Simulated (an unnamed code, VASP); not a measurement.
**Ta in VASP and in the unnamed code**

```
CELL_PARAMETERS angstrom
-1.65128 1.65128 1.65128
1.65128 -1.65128 1.65128
1.65128 1.65128 -1.65128
ATOMIC_POSITIONS crystal
Ta 0.00000 0.00000 0.00000
```

Alike in both runs: task relaxation of cell and atoms; functional LDA; k mesh 8 × 8 × 8; occupations gaussian, width 0.1 eV; no spin polarisation.

|  | VASP | unnamed code |
| --- | --- | --- |
| version | VASP 6.6.1 | unnamed code |
| potentials or method | VASP PAW LDA potentials, release 64 (Ta_pv), cutoff 500 eV | scalar-relativistic, plane waves, PAW |
| valence electrons in the cell | 11 | 13 |

The unnamed code gave:

| Property | Result |
| --- | --- |
| gap on the k mesh at the Fermi level, each at its own relaxed structure (eV) | none |
| relaxed volume (Å³/atom) | 17.11 |
| relaxed cell length with the largest relative difference (Å) | 2.811 |

Question: What did VASP give for the same quantities?

Answer: gap on the k mesh at the Fermi level, each at its own relaxed structure (eV): none; relaxed volume (Å³/atom): 17.19; relaxed cell length with the largest relative difference (Å): 2.816.

LDA's correlation is that of Perdew and Zunger in VASP and of Perdew and Wang (1992) in the unnamed code. A gap of «none» marks a metal or a gap that the smearing closes. VASP's potentials hold 11 valence electrons a cell and the unnamed code's 13, so a difference there can come from the potentials and not from the codes.

Neither program's run includes spin-orbit coupling.

How long it took:

|  | VASP | unnamed code |
| --- | --- | --- |
| wall time | not given | 2 s |
| run on | 1 core | 1 thread |
| processor | Intel Xeon 8259CL | Arm Neoverse V2 |
| launch command | `mpirun -np 1 vasp_std > vasp.out` | `dft run input.yaml --threads 1 --pin off --max-ram 3072MiB --backend cpu --events-out ev --progress --plain --runs-dir out` |

Each run was timed once on a host shared with other jobs, which can slow it. The unnamed code's time covers its whole relaxation, of 5 steps. The unnamed code was a development build. These times show the scale of the cost.
